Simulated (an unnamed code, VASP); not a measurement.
**Cu: VASP beside the unnamed code**

The input INCAR:

```
  ALGO = Fast
  EDIFF = 1E-6
  ENCUT = 520
  GGA = PS
  ISIF = 2
  ISMEAR = 0
  LASPH = T
  LCHARG = T
  LELF = T
  LREAL = F
  LVHAR = T
  LWAVE = F
  NBANDS = 18
  NELM = 100
  PREC = Accurate
  SIGMA = 0.15
```

Contents of KPOINTS:

```
k-points
0
Gamma
  24 24 12
```

Contents of POSCAR:

```
Cu
1.0
    2.4960852198      0.0000000000      0.0000000000
   -1.2480426099      2.1945920917      0.0000000000
    0.0000000000      0.0000000000      4.1125710000
Cu
2
Direct
    0.3333333333      0.6666666667      0.2500000000
    0.6666666667      0.3333333333      0.7500000000
```

Input for the unnamed code:

```yaml
crystal:
  lattice:
    - [2.4960852198, 0.0, 0.0]
    - [-1.2480426099, 2.1945920917, 0.0]
    - [0.0, 0.0, 4.112571]
  atoms:
    - { symbol: Cu, position: [0.3333333333, 0.6666666667, 0.25] }
    - { symbol: Cu, position: [0.6666666667, 0.3333333333, 0.75] }
basis:
  ecutwfc: 420
kpoints:
  mp_grid: { grid: [24, 24, 12] }
hamiltonian:
  xc: pbesol
scf:
  occupations: { method: gaussian, width: 0.15 }
output:
  forces: true
  stress: true
  eigenvalues: true
```

Change from the starting cell: strain -0.0150 x Voigt [1, 0, 0, 0, 0, 0], atoms carried along.

Alike in both runs: task single point; functional PBEsol; k mesh 24 × 24 × 12; occupations gaussian, width 0.15 eV; no spin polarisation.

```csv
,VASP,unnamed code
version,VASP 6.6.1,unnamed code
potentials or method,"VASP PAW PBE potentials, release 64 (Cu)","scalar-relativistic, plane waves, PAW"
plane-wave cutoff (eV),520,420
valence electrons in the cell,22,38
```

|  | VASP | unnamed code | unnamed code less VASP |
| --- | --- | --- | --- |
| gap on the k mesh at the Fermi level (eV) | none | none | - |
| pressure (GPa) | 1.7 | 0.9 | -0.82 |
| traceless stress, the component that is largest in VASP (GPa) | -1.30 | -1.29 | +0.008 |
| rms of the force components (eV/Å) | 0.018 | 0.018 | -0.0001 |

VASP's potentials were made for PBE, not for PBEsol. Atom by atom the forces differ by 0.000 eV/Å (rms over components). A gap of «none» marks a metal or a gap that the smearing closes. VASP's potentials hold 22 valence electrons a cell and the unnamed code's 38, so a difference there can come from the potentials and not from the codes.

Cost of the runs:

- unnamed code: 23 s of wall time on 1 thread of an Intel Xeon Platinum 8259CL (Skylake/Cascade Lake), started by `dft run input.yaml --threads 1 --pin off --max-ram 2560MiB --backend cpu --events-out ev --progress --plain --runs-dir out`.

Each run was timed once on a host shared with other jobs, which can slow it. A run may also have computed things that aren't shown. The unnamed code was a development build.
